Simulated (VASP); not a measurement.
# Mn3Si (Fm-3m) in VASP: notebook

Mn3Si is run at these levels: LDA; tasks: single point.

Program: VASP 6.6.1. These are calculated values, not measurements. Logs are shortened: lines on timing, memory, paths and dates and some standing lists are left out, and cuts for length are marked.

### 1 The cell of the first run

Symmetry: Fm-3m, No. 225, cubic system. The conventional cell has a = 5.722 Å, b = 5.722 Å, c = 5.722 Å, α = 90.00°, β = 90.00°, γ = 90.00°. Mn (site symmetry m-3m) has 8 Mn at 2.48 Å and 6 Si at 2.86 Å within 3.3 Å. Mn (site symmetry -43m) has 10 Mn at 2.48 to 2.86 Å and 4 Si at 2.48 Å within 3.3 Å. Within 3.3 Å of Si (site symmetry m-3m) lie 14 Mn at 2.48 to 2.86 Å.

### 2 Single point, LDA

INCAR reads:

```
PREC = Accurate
ENCUT = 520
EDIFF = 1E-6
ISMEAR = -1
SIGMA = 0.05
LREAL = F
LASPH = T
NELM = 100
ALGO = Normal
ISIF = 2
LWAVE = F
LCHARG = F
GGA = CA
NBANDS = 30
```

KPOINTS reads:

```
Automatic mesh
0
Gamma
  10 10 10
```

POSCAR reads:

```
Mn3Si
1.0
    0.0000000000      2.8610000000      2.8610000000
    2.8610000000      0.0000000000      2.8610000000
    2.8610000000      2.8610000000      0.0000000000
Mn Si
3 1
Direct
    0.5000000000      0.5000000000      0.5000000000
    0.2500000000      0.2500000000      0.2500000000
    0.7500000000      0.7500000000      0.7500000000
    0.0000000000      0.0000000000      0.0000000000
```

Potentials or basis: VASP PAW LDA potentials, release 64 (Mn_pv, Si).

The run is started by

```bash
cat potpaw_LDA.64/Mn_pv/POTCAR potpaw_LDA.64/Si/POTCAR > POTCAR
mpirun -np 1 vasp_std > vasp.out
```

OUTCAR:

```text
PREC = Accurate
   ENCUT = 520
   EDIFF = 1E-6
   ISMEAR = -1
   LREAL = F
   LASPH = T
   NELM = 100
   ISIF = 2
   GGA = CA

 ion  position               nearest neighbor table
   1  0.500  0.500  0.500-   2 2.48   2 2.48   2 2.48   3 2.48   3 2.48   3 2.48   3 2.48   2 2.48
                             4 2.86   4 2.86   4 2.86   4 2.86   4 2.86   4 2.86
   2  0.250  0.250  0.250-   4 2.48   4 2.48   4 2.48   1 2.48   1 2.48   1 2.48   4 2.48   1 2.48
                             3 2.86   3 2.86   3 2.86   3 2.86   3 2.86   3 2.86
   3  0.750  0.750  0.750-   1 2.48   1 2.48   1 2.48   4 2.48   4 2.48   4 2.48   4 2.48   1 2.48
                             2 2.86   2 2.86   2 2.86   2 2.86   2 2.86   2 2.86
   4  0.000  0.000  0.000-   3 2.48   3 2.48   3 2.48   2 2.48   2 2.48   2 2.48   3 2.48   2 2.48
                             1 2.86   1 2.86   1 2.86   1 2.86   1 2.86   1 2.86

  LATTYP: Found a face centered cubic cell.
 ALAT       =     5.7220000000

  Lattice vectors:

 A1 = (   0.0000000000,   2.8610000000,   2.8610000000)
 A2 = (   2.8610000000,   0.0000000000,   2.8610000000)
 A3 = (   2.8610000000,   2.8610000000,   0.0000000000)

Analysis of symmetry for initial positions (statically):
=====================================================================
 Subroutine PRICEL returns:
 Original cell was already a primitive cell.

 Routine SETGRP: Setting up the symmetry group for a
 face centered cubic supercell.

 Subroutine GETGRP returns: Found 48 space group operations
 (whereof 48 operations were pure point group operations)
 out of a pool of 48 trial point group operations.

The static configuration has the point symmetry O_h .

Analysis of symmetry for dynamics (positions and initial velocities):
=====================================================================
 Subroutine PRICEL returns:
 Original cell was already a primitive cell.

 Routine SETGRP: Setting up the symmetry group for a
 face centered cubic supercell.

 Subroutine GETGRP returns: Found 48 space group operations
 (whereof 48 operations were pure point group operations)
 out of a pool of 48 trial point group operations.

The dynamic configuration has the point symmetry O_h .

 Subroutine INISYM returns: Found 48 space group operations
 (whereof 48 operations are pure point group operations),
 and found     1 'primitive' translations

----------------------------------------------------------------------------------------

                                     Primitive cell

  volume of cell :      46.8364

  direct lattice vectors                    reciprocal lattice vectors
     0.000000000  2.861000000  2.861000000    -0.174764069  0.174764069  0.174764069
     2.861000000  0.000000000  2.861000000     0.174764069 -0.174764069  0.174764069
     2.861000000  2.861000000  0.000000000     0.174764069  0.174764069 -0.174764069

  length of vectors
     4.046065002  4.046065002  4.046065002     0.302700246  0.302700246  0.302700246

  position of ions in fractional coordinates (direct lattice)
     0.500000000  0.500000000  0.500000000
     0.250000000  0.250000000  0.250000000
     0.750000000  0.750000000  0.750000000
     0.000000000  0.000000000  0.000000000

  ion indices of the primitive-cell ions
   primitive index   ion index
                 1           1
                 2           2
                 3           3
                 4           4

----------------------------------------------------------------------------------------

 KPOINTS: Automatic mesh

Automatic generation of k-mesh.
 Grid dimensions read from file:
 generate k-points for:   10   10   10

 Generating k-lattice:

  Cartesian coordinates                     Fractional coordinates (reciprocal lattice)
    -0.017476407  0.017476407  0.017476407     0.100000000  0.000000000  0.000000000
     0.017476407 -0.017476407  0.017476407     0.000000000  0.100000000  0.000000000
     0.017476407  0.017476407 -0.017476407     0.000000000  0.000000000  0.100000000

  Length of vectors
     0.030270025  0.030270025  0.030270025

  Shift w.r.t. Gamma in fractional coordinates (k-lattice)
     0.000000000  0.000000000  0.000000000

 Subroutine IBZKPT returns following result:
 ===========================================

 Found     47 irreducible k-points:

 Following reciprocal coordinates:
            Coordinates               Weight
  0.000000  0.000000  0.000000      1.000000
  0.100000  0.000000  0.000000      8.000000
  0.200000  0.000000  0.000000      8.000000
  0.300000  0.000000  0.000000      8.000000
  0.400000  0.000000  0.000000      8.000000
  0.500000  0.000000  0.000000      4.000000
[... 16 lines left out ...]
  0.300000  0.300000  0.000000      6.000000
  0.400000  0.300000  0.000000     24.000000
 [... further k-points ...]
   k-points           NKPTS =     47   k-points in BZ     NKDIM =     47   number of bands    NBANDS=     30
   number of dos      NEDOS =    301   number of ions     NIONS =      4
   total plane-waves  NPLWV =  27000
   dimension x,y,z NGX =    30 NGY =   30 NGZ =   30
   dimension x,y,z NGXF=    60 NGYF=   60 NGZF=   60
   ions per type =               3   1
   NGX,Y,Z   is equivalent  to a cutoff of  12.33, 12.33, 12.33 a.u.
   NGXF,Y,Z  is equivalent  to a cutoff of  24.65, 24.65, 24.65 a.u.
 SYSTEM =  unknown system
   PREC   = accura    normal or accurate (medium, high low for compatibility)
   ISTART =      0    job   : 0-new  1-cont  2-samecut
   ICHARG =      2    charge: 1-file 2-atom 10-const
   ISPIN  =      1    spin polarized calculation?
   LNONCOLLINEAR =      F non collinear calculations
   LSORBIT =      F    spin-orbit coupling
   LASPH  =      T    aspherical Exc in radial PAW
   ENCUT  =  520.0 eV  38.22 Ry    6.18 a.u.   7.52  7.52  7.52*2*pi/ulx,y,z
   NELM   =    100;   NELMIN=  2; NELMDL= -5     # of ELM steps
   EDIFF  = 0.1E-05   stopping-criterion for ELM
   LREAL  =      F    real-space projection
   EDIFFG = 0.1E-04   stopping-criterion for IOM
   NSW    =      0    number of steps for IOM
   IBRION =     -1    ionic relax: 0-MD 1-quasi-New 2-CG
   NFREE  =      0    steps in history (QN), initial steepest desc. (CG)
   ISIF   =      2    stress and relaxation
   ISYM   =      2    0-nonsym 1-usesym 2-fastsym
   POTIM  = 0.5000    time-step for ionic-motion
   TEBEG  =    0.0;   TEEND  =   0.0 temperature during run
   PSTRESS=    0.0 pullay stress
   NELECT =      43.0000    total number of electrons
   NUPDOWN=      -1.0000    fix difference up-down
   EMIN   =  10.00;   EMAX   =-10.00  energy-range for DOS
   EFERMI =   0.00;   METHOD = LEGACY
   ISMEAR =    -1;   SIGMA  =   0.05  broadening in eV -4-tet -1-fermi 0-gaus
   EFERMI_NEDOS =   21; number of points for ismear=-14 and -15
   IALGO  =     38    algorithm
   IMIX   =      4    mixing-type and parameters
     AMIX     =   0.40;   BMIX     =  1.00
     AMIX_MAG =   1.60;   BMIX_MAG =  1.00
  volume/ion in A,a.u.               =      11.71        79.02
  Fermi-wavevector in a.u.,A,eV,Ry     =   1.591121  3.006782 34.445395  2.531665
  Thomas-Fermi vector in A             =   2.689710
   LORBIT       =      0    0 simple, 1 ext, 2 COOP (PROOUT), +10 PAW based schemes
   GGA     = CA    functional components
   LHFCALC =     F    Hartree Fock is set to
   AEXX    =    0.0000 exact exchange contribution
   IVDW    =     0    specifies the selected vdW correction
   LEPSILON=     F    determine dielectric tensor
   LRPA    =     F    only Hartree local field effects (RPA)
 non-spin polarized calculation
  energy-cutoff  :      520.00
  volume of cell :       46.84
 maximum number of plane-waves:      1295
   NGX = 15   NGY = 15   NGZ = 15

 number of electron      43.0000044 magnetization

 Free energy of the ion-electron system (eV)
  ---------------------------------------------------
  ext. energy  EPLUGINS =         0.00000000
  ---------------------------------------------------
  free energy    TOTEN  =       -36.97119244 eV

  energy without entropy =      -36.90962732  energy(sigma->0) =      -36.94040988

 E-fermi :  10.1348     XC(G=0): -13.4091

 val. band max:       10.1318975319   @ k =  -0.3000   0.4000   0.1000
 cond. band min:      10.1359030051   @ k =   0.2000   0.1000   0.0000
 fundamental gap:      0.0040054732
 Fermi energy:        10.1347782733

 k-point     1 :       0.0000    0.0000    0.0000
  band No.  band energies     occupation
      1     -37.8054      2.00000
      2     -37.8054      2.00000
      3     -37.8054      2.00000
      4     -37.3001      2.00000
      5     -37.3001      2.00000
      6     -37.3001      2.00000
[... 22 lines left out ...]
     29      14.6307      0.00000
     30      16.2593      0.00000

 k-point     2 :       0.1000    0.0000    0.0000
  band No.  band energies     occupation
      1     -37.8074      2.00000
      2     -37.8074      2.00000
      3     -37.8063      2.00000
      4     -37.2967      2.00000
      5     -37.2967      2.00000
      6     -37.2925      2.00000
[... 22 lines left out ...]
     29      14.7216      0.00000
     30      15.9184      0.00000

 k-point     3 :       0.2000    0.0000    0.0000
  band No.  band energies     occupation
      1     -37.8126      2.00000
      2     -37.8126      2.00000
      3     -37.8076      2.00000
      4     -37.2875      2.00000
      5     -37.2875      2.00000
      6     -37.2731      2.00000
[... 22 lines left out ...]
     29      14.5545      0.00000
     30      16.1685      0.00000

 k-point     4 :       0.3000    0.0000    0.0000
  band No.  band energies     occupation
      1     -37.8188      2.00000
      2     -37.8188      2.00000
      3     -37.8075      2.00000
      4     -37.2752      2.00000
      5     -37.2752      2.00000
      6     -37.2501      2.00000
[... 22 lines left out ...]
     29      14.5173      0.00000
     30      15.8393      0.00000

 k-point     5 :       0.4000    0.0000    0.0000
  band No.  band energies     occupation
      1     -37.8236      2.00000
      2     -37.8236      2.00000
      3     -37.8061      2.00000
      4     -37.2642      2.00000
      5     -37.2642      2.00000
      6     -37.2522      2.00000
[... 22 lines left out ...]
     29      14.5096      0.00000
     30      15.5045      0.00000
[... 526 lines left out ...]
     29      14.8225      0.00000
     30      17.2015      0.00000

 k-point    22 :      -0.2000    0.2000    0.0000
  band No.  band energies     occupation
      1     -37.8208      2.00000
      2     -37.8191      2.00000
      3     -37.8106      2.00000
      4     -37.2690      2.00000
      5     -37.2682      2.00000
      6     -37.2475      2.00000
[... 22 lines left out ...]
     29      14.6590      0.00000
     30      17.0482      0.00000

 k-point    23 :       0.3000    0.3000    0.0000
  band No.  band energies     occupation
      1     -37.8361      2.00000
      2     -37.8361      2.00000
      3     -37.7844      2.00000
      4     -37.2713      2.00000
      5     -37.2617      2.00000
      6     -37.2617      2.00000
[... 22 lines left out ...]
     29      15.0349      0.00000
     30      15.9318      0.00000

 k-point    24 :       0.4000    0.3000    0.0000
  band No.  band energies     occupation
      1     -37.8414      2.00000
      2     -37.8402      2.00000
      3     -37.7822      2.00000
      4     -37.2918      2.00000
      5     -37.2504      2.00000
      6     -37.2499      2.00000
[... 22 lines left out ...]
     29      15.0952      0.00000
     30      16.1709      0.00000

 [... further k-points ...]
[... 5 lines left out ...]
  --------------------------------------------------------------------------------------
  -------------------------------------------------------------------------------------
  Total       -8.8952242     -8.8952242     -8.8952242     -0.0000000      0.0000000      0.0000000
  in kB     -304.2873598   -304.2873598   -304.2873598     -0.0000000      0.0000000      0.0000000
  external PRESSURE =    -304.2873598 kB  Pullay stress =       0.0000000 kB

 VOLUME and BASIS-vectors are now :
 -----------------------------------------------------------------------------
  energy-cutoff  :      520.00
  volume of cell :       46.84
      direct lattice vectors                 reciprocal lattice vectors
     0.000000000  2.861000000  2.861000000    -0.174764069  0.174764069  0.174764069
     2.861000000  0.000000000  2.861000000     0.174764069 -0.174764069  0.174764069
     2.861000000  2.861000000  0.000000000     0.174764069  0.174764069 -0.174764069

 POSITION                                       TOTAL-FORCE (eV/Angst)
 -----------------------------------------------------------------------------------
      2.86100      2.86100      2.86100         0.000000     -0.000000      0.000000
      1.43050      1.43050      1.43050        -0.000000     -0.000000     -0.000000
      4.29150      4.29150      4.29150         0.000000      0.000000      0.000000
      0.00000      0.00000      0.00000         0.000000     -0.000000      0.000000
 -----------------------------------------------------------------------------------
    total drift:                                0.000000     -0.000000      0.000000

  FREE ENERGIE OF THE ION-ELECTRON SYSTEM (eV)
  ---------------------------------------------------
  free  energy   TOTEN  =       -36.9711924442 eV

  energy  without entropy=      -36.9096273200  energy(sigma->0) =      -36.94040988
```

Wall time 64 s (1 thread of Intel Xeon Platinum 8488C (Sapphire Rapids), shared host); peak memory 0.17 GiB.

What came out:

| Quantity | Value |
| --- | --- |
| Free energy | -36.9712 eV |
| Pressure | -30.4 GPa |
| Band gap on the k mesh | zero (an odd number of electrons rules out a gap without spin polarisation) |

Caveat: the cell stands under tension; the run has no spin polarisation.

### 3 Single point, LDA (12.18 Å³/atom)

This run uses another cell than the first one, of 12.18 Å³/atom.

INCAR reads:

```
SYSTEM = Mn3Si
ALGO = Normal
EDIFF = 1E-6
ENCUT = 520
GGA = CA
ISIF = 2
ISMEAR = -1
LASPH = .True.
LCHARG = .False.
LREAL = .False.
LWAVE = .False.
NBANDS = 30
NELM = 80
PREC = Accurate
SIGMA = 0.05
```

KPOINTS reads:

```
k-points
0
Gamma
  10 10 10
  0 0 0
```

POSCAR reads:

```
Mn3Si
1.0
    0.0000000000      2.8986490543      2.8986490543
    2.8986490543      0.0000000000      2.8986490543
    2.8986490543      2.8986490543      0.0000000000
Mn Si
3 1
Direct
    0.5000000000      0.5000000000      0.5000000000
    0.2500000000      0.2500000000      0.2500000000
    0.7500000000      0.7500000000      0.7500000000
    0.0000000000      0.0000000000      0.0000000000
```

Potentials or basis: VASP PAW LDA potentials, release 64 (Mn_pv, Si).

The run is started by

```bash
cat potpaw_LDA.64/Mn_pv/POTCAR potpaw_LDA.64/Si/POTCAR > POTCAR
mpirun -np 1 vasp_std > vasp.out
```

Wall time 51 s (1 thread of Intel Xeon Platinum 8488C (Sapphire Rapids), shared host); peak memory 0.18 GiB.

It converged, with:

```
Free energy            : -36.5829 eV
Pressure               : -35.9 GPa
Band gap on the k mesh : zero (an odd number of electrons rules out a gap without spin polarisation)
```

Levels at points of the mesh, in eV from the Fermi level:
| k point | band 17 | band 18 | band 19 | band 20 | band 21 | band 22 | band 23 | band 24 | band 25 | band 26 |
| --- | --- | --- | --- | --- | --- | --- | --- | --- | --- | --- |
| (0.00, 0.00, 0.00) | -1.96 | -1.96 | 0.31 | 0.31 | 0.31 | 0.41 | 0.41 | 0.87 | 0.87 | 3.13 |
| (0.50, 0.00, 0.00) | -1.64 | -1.64 | -0.80 | -0.80 | -0.80 | 0.32 | 0.32 | 0.49 | 0.49 | 0.80 |
| (0.50, 0.50, 0.00) | -2.07 | -1.78 | -1.10 | -0.47 | -0.47 | -0.01 | 0.27 | 0.31 | 0.78 | 0.78 |

Caveat: the cell stands under tension; the run has no spin polarisation. Spin polarisation is off, so any magnetic state and its effect on volume and gap are missing.
